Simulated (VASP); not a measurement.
Here is a VASP 6.6.1 calculation.

INCAR

```
SYSTEM = MgZrH4
ALGO = Normal ; EDIFF = 1E-7
EDIFFG = -0.08 ; ENCUT = 600
GGA = PE ; GGA_COMPAT = .FALSE.
IBRION = 2 ; ISIF = 3
ISMEAR = 0 ; LASPH = .TRUE.
LCHARG = .FALSE. ; LREAL = .FALSE.
LWAVE = .FALSE. ; NELM = 120
NELMIN = 4 ; NSW = 36
PREC = Accurate ; SIGMA = 0.15
```

KPOINTS

```
k-points
0
G
  3 3 3
  0 0 0
```

POSCAR

```
MgZrH4
1.0
   -2.6764339400      2.6764339400      2.7130531300
    2.6764339400     -2.6764339400      2.7130531300
    2.6764339400      2.6764339400     -2.7130531300
Mg Zr H
1 1 4
Direct
    0.5000000000      0.5000000000      0.0000000000
    0.0000000000      0.0000000000      0.0000000000
    0.0000000000      0.6529172500      0.6529172500
    0.0000000000      0.3470827500      0.3470827500
    0.6529172500      0.0000000000      0.6529172500
    0.3470827500      0.0000000000      0.3470827500
```

Potentials or basis: VASP PAW PBE potentials, release 64 (Mg, Zr_sv, H).

Command:

```console
$ cat potpaw_PBE.64/Mg/POTCAR potpaw_PBE.64/Zr_sv/POTCAR potpaw_PBE.64/H/POTCAR > POTCAR
$ mpirun -np 1 vasp_std > vasp.out
```

Predict the space group after relaxing (to 0.1 Å).

I4/mmm (No. 139).

Predict the band gap on the k mesh.

zero (bands 9 and 10 overlap by 0.97 eV).

Estimate the relaxed volume.

13.49 Å³/atom.

Step by step:
| step | energy change (eV) | largest force (eV/Å) | pressure (GPa) | volume (Å³) |
| --- | --- | --- | --- | --- |
| 1 | 0.0000 | 1.1912 | 5.95 | 77.74 |
| 2 | -0.4542 | 0.5927 | 1.29 | 83.23 |
| 3 | -0.6415 | 0.1513 | -2.38 | 89.20 |
| 4 | -0.6503 | 0.0680 | -3.18 | 90.79 |
| 5 | -0.8465 | 0.2124 | -2.45 | 87.93 |
| 6 | -1.0450 | 0.5517 | -0.67 | 82.65 |
| 7 | -1.0453 | 0.5449 | 0.69 | 80.36 |
| 8 | -1.0540 | 0.5660 | -0.08 | 81.55 |
| 9 | -1.0925 | 0.1056 | 0.63 | 79.59 |
| 10 | -1.1032 | 0.1414 | 0.31 | 80.17 |
| 11 | -1.1318 | 0.0479 | -0.43 | 80.74 |
| 12 | -1.1346 | 0.0157 | -0.68 | 80.96 |

Caveat: the k points lie up to 0.53 Å⁻¹ apart in the final cell, too coarse for converged energies and pressures of a metal.

Timing: the PBE cell relaxation behind this (6 atoms in its input) took 6.6 min on one MPI rank of Intel Xeon (Emerald Rapids). The host was shared with other jobs.
